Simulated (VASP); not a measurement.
Set up this calculation in VASP 6.6.1, as the native input.

```yaml
Task: relaxation of cell and atoms
Functional: PBE
Potentials_or_basis: VASP PAW PBE potentials, release 64 (Hf_pv, N)
Cutoff: 600 eV
k_mesh: 15 × 15 × 13
Occupations: fermi-dirac, width 0.05 eV
Spin: no spin polarisation
Target_pressure: 0.0059 GPa
Dipole_correction: no
Further_INCAR_settings: ALGO = Normal; EDIFF = 1e-06; IBRION = 2; EDIFFG = -0.005; NSW = 32; ISIF = 3
```

The structure of HfN (WC type) lies in POSCAR:

```
HfN
1.0
    3.1000074843      0.0000000000      0.0000000000
   -1.5500037422      2.6846852334      0.0000000000
    0.0000000000      0.0000000000      2.9116892527
Hf N
1 1
Direct
    0.0000000000      0.0000000000      0.0000000000
    0.3333333333      0.6666666667      0.5000000000
```

One way to write it, as run:

INCAR

```
ALGO = Normal
EDIFF = 1E-6
EDIFFG = -0.005
ENCUT = 600
GGA = PE
IBRION = 2
ISIF = 3
ISMEAR = -1
LASPH = T
LCHARG = F
LREAL = F
LWAVE = F
NELM = 60
NSW = 32
PREC = Accurate
PSTRESS = 0.059
SIGMA = 0.05
```

KPOINTS

```
k-points
0
Gamma
  15 15 13
```

Potentials or basis: VASP PAW PBE potentials, release 64 (Hf_pv, N).

Launch:

```bash
$ cat potpaw_PBE.64/Hf_pv/POTCAR potpaw_PBE.64/N/POTCAR > POTCAR
$ mpirun -np 1 vasp_std > vasp.out
```

Results of the run:

| Item | Value |
| --- | --- |
| Relaxed volume | 12.01 Å³/atom |
| Relaxed cell | a = 3.091 Å, b = 3.091 Å, c = 2.903 Å, α = 90.00°, β = 90.00°, γ = 120.00° |
| Space group after relaxing (to 0.1 Å) | P-6m2 (No. 187) |
| Energy change on relaxing (the run minimises the enthalpy) | -0.7 meV/atom |
| Ionic steps | 4 |
| Pressure after relaxing | 0.0 GPa |
| Band gap on the k mesh | zero (an odd number of electrons rules out a gap without spin polarisation) |

Caveat: the cell is relaxed towards a set pressure, so the run minimises the enthalpy, not the energy; spin-orbit coupling is left out, which moves the levels of the heavy elements; an odd number of electrons without spin polarisation forces a metal; a magnetic or distorted state may lie lower.

It took 65 s on 1 thread of Intel(R) Xeon(R) 6975P-C (Granite Rapids), on a shared host, peak memory 0.21 GiB.
